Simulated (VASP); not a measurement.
Input of a VASP 6.6.1 run:

The input INCAR:

```
SYSTEM = Al2B2N
PREC     = Accurate       ! precision mode
ENCUT    = 520            ! plane-wave cutoff, eV
EDIFF    = 1E-6           ! SCF threshold, eV
ISMEAR   = 0              ! smearing method
SIGMA    = 0.1            ! smearing width, eV
LREAL    = .False.        ! projectors in reciprocal space
LASPH    = .True.         ! aspherical terms in the spheres
NELM     = 80             ! most SCF steps
ALGO     = Normal         ! electronic algorithm
ISIF     = 2              ! what is computed and relaxed
LWAVE    = .False.        ! write WAVECAR
LCHARG   = .True.         ! write CHGCAR
GGA      = PE             ! functional
LELF     = .True.         ! ELF
LVHAR    = .True.       
NBANDS   = 16             ! bands
```

File KPOINTS:

```
regular mesh
0
Gamma
  6 6 6
  0 0 0
```

Contents of POSCAR:

```
Al2B2N
1.0
   -2.3431062800      2.3431062800      2.9801031000
    2.3431062800     -2.3431062800      2.9801031000
    2.3431062800      2.3431062800     -2.9801031000
Al B N
2 2 1
Direct
    0.7500000000      0.2500000000      0.5000000000
    0.2500000000      0.7500000000      0.5000000000
    0.1650185000      0.1650185000      0.0000000000
    0.8349815000      0.8349815000      0.0000000000
    0.5000000000      0.5000000000      0.0000000000
```

Potentials or basis: VASP PAW PBE potentials, release 64 (Al, B, N).

Launch:

```console
$ cat potpaw_PBE.64/Al/POTCAR potpaw_PBE.64/B/POTCAR potpaw_PBE.64/N/POTCAR > POTCAR
$ mpirun -np 1 vasp_std > vasp.out
```

Q: Estimate the band gap on the k mesh.

A: Zero (an odd number of electrons rules out a gap without spin polarisation).

Q: What does it give for the largest force?

A: 0.088 eV/Å.

Q: What does it give for the pressure?

A: -20.3 GPa.

Forces in eV/Å, atoms in the order of the input:
```
Al   0.000  0.000  0.000
Al   0.000  0.000  0.000
B    0.000  0.000 -0.088
B    0.000  0.000  0.088
N    0.000  0.000  0.000
```

Caveat: the stress differs along the axes, from -30 to -16 GPa; an odd number of electrons without spin polarisation forces a metal; a magnetic or distorted state may lie lower.

Time and hardware: the PBE single point behind this (5 atoms in its input) took 22 s of wall time on one MPI rank of AMD EPYC 9R45 (Zen 5). The host was shared with other jobs.
